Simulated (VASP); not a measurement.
Set up this calculation in VASP 6.6.1, as the native input.

| Item | Value |
| --- | --- |
| Task | single point |
| Functional | LDA |
| Potentials or basis | VASP PAW LDA potentials, release 64 (Li_sv, O) |
| Cutoff | 750 eV |
| k mesh | 10 × 10 × 10 |
| Occupations | gaussian, width 0.05 eV |
| Spin | no spin polarisation |
| Dipole correction | no |
| Further INCAR settings | ALGO = Normal; EDIFF = 1e-06; NBANDS = 13 |

The structure of Li2O lies in POSCAR:

```
Li2O
1.0
    0.0000000000      2.2653921737      2.2653921737
    2.2653921737      0.0000000000      2.2653921737
    2.2653921737      2.2653921737      0.0000000000
Li O
2 1
Direct
    0.2760376771      0.2239623229      0.2239623229
    0.7760376771      0.7239623229      0.7239623229
   -0.0225890967      0.0225890967      0.0225890967
```

These files were run (other wordings do the same):

INCAR

```
SYSTEM = Li2O
PREC = Accurate
ENCUT = 750
EDIFF = 1E-6
ISMEAR = 0
SIGMA = 0.05
LREAL = .False.
LASPH = .True.
NELM = 120
ALGO = Normal
ISIF = 2
LWAVE = .False.
LCHARG = .True.
GGA = CA
LELF = .True.
LVHAR = .True.
NBANDS = 13
GGA_COMPAT = .False.
```

KPOINTS

```
Automatic mesh
0
Gamma
  10 10 10
  0 0 0
```

Potentials or basis: VASP PAW LDA potentials, release 64 (Li_sv, O).

Launch:

```bash
$ cat potpaw_LDA.64/Li_sv/POTCAR potpaw_LDA.64/O/POTCAR > POTCAR
$ mpirun -np 1 vasp_std > vasp.out
```

It gave:

- Pressure: 0.4 GPa
- Largest force: 1.246 eV/Å
- Band gap on the k mesh: 4.76 eV, indirect (least direct gap 5.55 eV)

Caveat: forces of over 1 eV/Å act on the atoms, so gaps and moduli don't describe the material at rest.

Wall time 56 s on 1 thread of Intel Xeon 6975P-C (shared host), peak memory 0.17 GiB.
